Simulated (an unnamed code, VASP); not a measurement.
## SnSe in VASP and in the unnamed code

The input INCAR:

```
ALGO     = Normal         # electronic algorithm
EDIFF    = 1E-6           # SCF threshold, eV
ENCUT    = 500            # plane-wave cutoff, eV
GGA      = PS             # functional
GGA_COMPAT= F            
ISIF     = 2              # what is computed and relaxed
ISMEAR   = 0              # smearing method
IVDW     = 12             # dispersion correction
LASPH    = T              # aspherical terms in the spheres
LCHARG   = F              # write CHGCAR
LREAL    = F              # projectors in reciprocal space
LWAVE    = F              # write WAVECAR
NBANDS   = 17             # bands
NELM     = 120            # most SCF steps
PREC     = Accurate       # precision mode
SIGMA    = 0.01           # smearing width, eV
```

File KPOINTS:

```
k-points
0
Gamma
  4 4 4
```

The input POSCAR:

```
SnSe
1.0
   -0.0910000000      3.0366800000      2.9924400000
    2.9934100000      0.0083400000      2.8931000000
    2.9794400000      2.9233800000      0.0223000000
Sn Se
1 1
Direct
    0.9945300000      0.0021300000      0.9977100000
    0.4953599471      0.5051769201      0.4841129850
```

Input for the unnamed code:

```yaml
crystal:
  lattice:
    - [-0.091, 3.03668, 2.99244]
    - [2.99341, 0.00834, 2.8931]
    - [2.97944, 2.92338, 0.0223]
  atoms:
    - { symbol: Sn, position: [0.99453, 0.00213, 0.99771] }
    - { symbol: Se, position: [0.4953599470781427, 0.5051769200508754, 0.484112985035651] }
basis:
  ecutwfc: 540.0
  xc_grid: 2
kpoints:
  mp_grid:
    grid: [4, 4, 4]
hamiltonian:
  xc: pbesol
  dispersion: d3bj
scf:
  convergence:
    dr2_threshold: 1.0e-09
  mixing:
    algorithm: msr1
    beta: 0.7
  occupations:
    method: fixed
output:
  forces: true
  stress: true
```

Alike in both runs: task single point; functional PBEsol; dispersion D3(BJ); k mesh 4 × 4 × 4; no spin polarisation.

|  | VASP | unnamed code |
| --- | --- | --- |
| version | VASP 6.6.1 | unnamed code |
| potentials or method | VASP PAW PBE potentials, release 64 (Sn_d, Se), cutoff 500 eV | plane waves, PAW |
| occupations | gaussian, width 0.01 eV | fixed |
| valence electrons in the cell | 20 | 30 |

|  | VASP | unnamed code | unnamed code less VASP |
| --- | --- | --- | --- |
| pressure (GPa) | -3.8 | -3.8 | -0.02 |
| traceless stress, the component that is largest in VASP (GPa) | -2.08 | -2.07 | +0.009 |
| rms of the force components (eV/Å) | 0.006 | 0.006 | 0.0000 |

VASP's potentials were made for PBE, not for PBEsol. Atom by atom the forces differ by 0.001 eV/Å (rms over components). VASP's potentials hold 20 valence electrons a cell and the unnamed code's 30, so a difference there can come from the potentials and not from the codes. The unnamed code's warnings: stress scf threshold loose.

The k mesh is coarse, so the values compare programs but aren't converged.
